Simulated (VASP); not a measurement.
# Y (P6_3/mmc) in VASP: notebook, part 2 of 2

VASP 6.6.1.

**3. Relaxation of cell and atoms, PBE**

This run uses another cell than the first one, of 33.18 Å³/atom.

The input, INCAR:

```
SYSTEM = Y
  ALGO = Fast
  EDIFF = 1E-7
  EDIFFG = -0.005
  ENCUT = 600
  GGA = PE
  IBRION = 2
  ISIF = 3
  ISMEAR = 0
  LASPH = .TRUE.
  LCHARG = .FALSE.
  LREAL = .FALSE.
  LWAVE = .FALSE.
  NELM = 80
  NSW = 100
  PREC = Accurate
  SIGMA = 0.1
```

The input, KPOINTS:

```
k-points
0
G
  15 15 8
  0 0 0
```

The input, POSCAR:

```
Y
1.0
    3.6514992371      0.0000000000      0.0000000000
   -1.8257496185      3.1622911012      0.0000000000
    0.0000000000      0.0000000000      5.7474000000
Y
2
Direct
    0.3333333333      0.6666666667      0.2500000000
    0.6666666667      0.3333333333      0.7500000000
```

Potentials or basis: VASP PAW PBE potentials, release 64 (Y_sv).

Command:

```bash
$ cat potpaw_PBE.64/Y_sv/POTCAR > POTCAR
$ mpirun -np 1 vasp_std > vasp.out
```

OUTCAR:

```text
SYSTEM = Y
   EDIFF = 1E-7
   EDIFFG = -0.005
   ENCUT = 600
   GGA = PE
   IBRION = 2
   ISIF = 3
   ISMEAR = 0
   LASPH = .TRUE.
   LREAL = .FALSE.
   NELM = 80
   NSW = 100
   PREC = Accurate

 ion  position               nearest neighbor table
   1  0.333  0.667  0.250-   2 3.56   2 3.56   2 3.56   2 3.56   2 3.56   2 3.56
   2  0.667  0.333  0.750-   1 3.56   1 3.56   1 3.56   1 3.56   1 3.56   1 3.56

  LATTYP: Found a hexagonal cell.
 ALAT       =     3.6514992371
 C/A-ratio  =     1.5739836234

  Lattice vectors:

 A1 = (   3.6514992371,   0.0000000000,   0.0000000000)
 A2 = (  -1.8257496185,   3.1622911012,   0.0000000000)
 A3 = (   0.0000000000,   0.0000000000,   5.7474000000)

Analysis of symmetry for initial positions (statically):
=====================================================================
 Subroutine PRICEL returns:
 Original cell was already a primitive cell.

 Routine SETGRP: Setting up the symmetry group for a
 hexagonal supercell.

 Subroutine GETGRP returns: Found 24 space group operations
 (whereof 12 operations were pure point group operations)
 out of a pool of 24 trial point group operations.

The static configuration has the point symmetry D_3d.
 The point group associated with its full space group is D_6h.

Analysis of symmetry for dynamics (positions and initial velocities):
=====================================================================
 Subroutine PRICEL returns:
 Original cell was already a primitive cell.

 Routine SETGRP: Setting up the symmetry group for a
 hexagonal supercell.

 Subroutine GETGRP returns: Found 24 space group operations
 (whereof 12 operations were pure point group operations)
 out of a pool of 24 trial point group operations.

The dynamic configuration has the point symmetry D_3d.
 The point group associated with its full space group is D_6h.

 Subroutine INISYM returns: Found 24 space group operations
 (whereof 12 operations are pure point group operations),
 and found     1 'primitive' translations

[... 140 lines left out ...]
  ---------------------------------------------------
  ext. energy  EPLUGINS =         0.00000000
  ---------------------------------------------------
  free energy    TOTEN  =       -12.87361227 eV

  energy without entropy =      -12.85428754  energy(sigma->0) =      -12.86394991

------------------------ aborting loop because EDIFF is reached ----------------------------------------

  FORCE on cell =-STRESS in cart. coord.  units (eV):
  Direction    XX          YY          ZZ          XY          YZ          ZX
  --------------------------------------------------------------------------------------
  -------------------------------------------------------------------------------------
  Total       -0.0993349     -0.0993349     -0.4328843     -0.0000000     -0.0000000     -0.0000000
  in kB       -2.3981025     -2.3981025    -10.4505200     -0.0000000     -0.0000000     -0.0000000
  external PRESSURE =      -5.0822417 kB  Pullay stress =       0.0000000 kB
[... 167 lines left out ...]
--------------------------------------- Ionic step        6  -------------------------------------------

 number of electron      22.0000001 magnetization

 Free energy of the ion-electron system (eV)
  ---------------------------------------------------
  ext. energy  EPLUGINS =         0.00000000
  ---------------------------------------------------
  free energy    TOTEN  =       -12.87653823 eV

  energy without entropy =      -12.85836103  energy(sigma->0) =      -12.86744963

 E-fermi :   3.0055     XC(G=0):  -9.4362

 val. band max:        3.0031066210   @ k =   0.3333   0.2667   0.3750
 cond. band min:       3.0284709720   @ k =   0.2000   0.0667   0.0000
 fundamental gap:      0.0253643509
 Fermi energy:         3.0055359383

 k-point     1 :       0.0000    0.0000    0.0000
  band No.  band energies     occupation
      1     -39.6731      2.00000
      2     -39.5960      2.00000
      3     -19.9567      2.00000
      4     -19.4791      2.00000
      5     -19.4791      2.00000
      6     -19.3842      2.00000
      7     -19.3842      2.00000
      8     -19.3433      2.00000
      9      -1.6792      2.00000
     10       1.1661      2.00000
     11       3.9742      0.00000
     12       4.7461      0.00000
     13       4.7461      0.00000
     14       5.1382      0.00000
[... 401 lines left out ...]
      2     -39.5904      2.00000
      3     -19.8080      2.00000
      4     -19.7034      2.00000
      5     -19.6608      2.00000
      6     -19.6557      2.00000
      7     -19.5375      2.00000
      8     -19.5187      2.00000
      9       1.8164      2.00000
     10       2.2772      2.00000
     11       2.2883      2.00000
     12       2.6404      2.00000
     13       4.1474      0.00000
     14       4.2916      0.00000
     15       5.2455      0.00000

 [... further k-points ...]

------------------------ aborting loop because EDIFF is reached ----------------------------------------

  FORCE on cell =-STRESS in cart. coord.  units (eV):
  Direction    XX          YY          ZZ          XY          YZ          ZX
  --------------------------------------------------------------------------------------
  -------------------------------------------------------------------------------------
  Total       -0.0014024     -0.0014024     -0.0046276     -0.0000000     -0.0000000      0.0000000
  in kB       -0.0342898     -0.0342898     -0.1131453     -0.0000000     -0.0000000      0.0000000
  external PRESSURE =      -0.0605750 kB  Pullay stress =       0.0000000 kB
[... 17 lines left out ...]
  FREE ENERGIE OF THE ION-ELECTRON SYSTEM (eV)
  ---------------------------------------------------
  free  energy   TOTEN  =       -12.8765382343 eV

  energy  without entropy=      -12.8583610262  energy(sigma->0) =      -12.86744963

 reached required accuracy - stopping structural energy minimisation
```

CONTCAR:

```text
Y
   1.00000000000000
     3.6529685202688316    0.0000000000000221    0.0000000000000000
    -1.8264842600843769    3.1635635377495182    0.0000000000000000
    -0.0000000000000000   -0.0000000000000000    5.6702801761012633
  Y
     2
Direct
     0.3333333332999970    0.6666666667000030    0.2500000000000000
     0.6666666667000030    0.3333333332999970    0.7500000000000000

  0.00000000E+00  0.00000000E+00  0.00000000E+00
  0.00000000E+00  0.00000000E+00  0.00000000E+00
```

It took 17 min on 1 thread of AMD EPYC 7R43 (Zen 3), shared host; peak memory 0.34 GiB.

What came out:

```yaml
Free_energy: -12.8765 eV
Relaxed_volume: 32.76 Å³/atom
Relaxed_cell: a = 3.653 Å, b = 3.653 Å, c = 5.670 Å, α = 90.00°, β = 90.00°, γ = 120.00°
Space_group_after_relaxing_to_0.1_Å: P6_3/mmc (No. 194)
Energy_gained_by_relaxing: 1.5 meV/atom
Ionic_steps: 6
Pressure_after_relaxing: 0.0 GPa
Band_gap_on_the_k_mesh: zero (bands 11 and 12 overlap by 1.47 eV)
```

Step by step:
| step | energy change (eV) | largest force (eV/Å) | pressure (GPa) | volume (Å³) |
| --- | --- | --- | --- | --- |
| 1 | 0.0000 | 0.0000 | -0.51 | 66.37 |
| 2 | -0.0026 | 0.0000 | 0.10 | 65.36 |
| 3 | -0.0026 | 0.0000 | 0.04 | 65.33 |
| 4 | -0.0029 | 0.0000 | 0.05 | 65.45 |
| 5 | -0.0029 | 0.0000 | 0.01 | 65.50 |
| 6 | -0.0029 | 0.0000 | -0.01 | 65.53 |

Final structure:
```
CELL_PARAMETERS angstrom
3.65297 0.00000 0.00000
-1.82648 3.16356 0.00000
0.00000 0.00000 5.67028
ATOMIC_POSITIONS crystal
Y 0.33333 0.66667 0.25000
Y 0.66667 0.33333 0.75000
```

Levels at points of the mesh, in eV from the Fermi level:
| k point | band 7 | band 8 | band 9 | band 10 | band 11 | band 12 | band 13 | band 14 | band 15 |
| --- | --- | --- | --- | --- | --- | --- | --- | --- | --- |
| (0.00, 0.00, 0.00) | -22.39 | -22.35 | -4.68 | -1.84 | 0.97 | 1.74 | 1.74 | 2.13 | 2.37 |
| (0.00, 0.00, 0.50) | -22.44 | -22.44 | -3.22 | -3.22 | 1.00 | 1.00 | 1.65 | 1.65 | 1.65 |

The gap in the log of VASP goes by the Fermi energy; the results here count the filled bands.